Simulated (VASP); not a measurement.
Runs of VASP 6.6.1 on Cu. The structure is that of space group Im-3m (No. 229), or close to it. The cells are those of the table. This isn't the form of Cu at room conditions, which is fcc.

```tsv
potentials or basis	cell	cutoff (eV)	gap on the mesh (eV)	pressure (GPa)
VASP PAW LDA potentials, release 64 (Cu)	a = 2.372 Å, angles 109.4, 109.4, 109.6°, 1 atom	520	none	14.3
VASP PAW LDA potentials, release 64 (Cu)	a = 2.356 Å, angles 108.6, 108.6, 111.2°, 1 atom	520	none	20.0
VASP PAW LDA potentials, release 64 (Cu)	a = 2.485 Å, angles 108.6, 108.6, 111.2°, 1 atom	520	none	(b)
VASP PAW LDA potentials, release 64 (Cu)	a = 2.374 Å, angles 107.8, 107.8, 112.8°, 1 atom	520	none	14.4
VASP PAW LDA potentials, release 64 (Cu)	a = 2.372 Å, angles 110.2, 110.2, 107.9°, 1 atom	520	none	14.3
VASP PAW LDA potentials, release 64 (Cu)	a = 2.485 Å, angles 110.2, 110.2, 107.9°, 1 atom	520	none	(a)
VASP PAW LDA potentials, release 64 (Cu)	a = 2.374 Å, angles 111.1, 111.1, 106.3°, 1 atom	520	none	14.3
VASP PAW LDA potentials, release 64 (Cu)	a = 2.355 Å, angles 109.4, 109.4, 109.6°, 1 atom	520	none	20.0
VASP PAW LDA potentials, release 64 (Cu)	a = 2.355 Å, angles 110.2, 110.2, 107.9°, 1 atom	520	none	20.0
VASP PAW LDA potentials, release 64 (Cu_sv_GW)	a = 2.389 Å, angles 109.4, 109.4, 109.6°, 1 atom	820	none	7.6
VASP PAW LDA potentials, release 64 (Cu)	a = 2.357 Å, angles 111.1, 111.1, 106.3°, 1 atom	520	none	20.9
VASP PAW LDA potentials, release 64 (Cu)	a = 2.357 Å, angles 107.8, 107.8, 112.8°, 1 atom	520	none	20.1
```

Alike in all rows: task single point; level LDA; no spin polarisation; k mesh 24 × 24 × 24; smearing gaussian 0.15 eV.

Q: Estimate the missing entries.

A: (a) -11.0; (b) -10.9.

Caveats: the cell stands under pressure (at least some runs); the cell stands under tension (at least some runs).

A gap of «none» marks levels without a gap at the run's occupations.

The runs don't all hold the same shells in valence.

Run times: 12 timed runs behind this (LDA single point) needed 40 s to 3.8 min of wall time each (median 71 s), on one MPI rank of AMD EPYC 7R13 (Zen 3) or Intel Xeon 6975P-C (Granite Rapids). Launch command: `mpirun -np 1 vasp_std > vasp.out`. The hosts were shared with other jobs, which can slow a run.
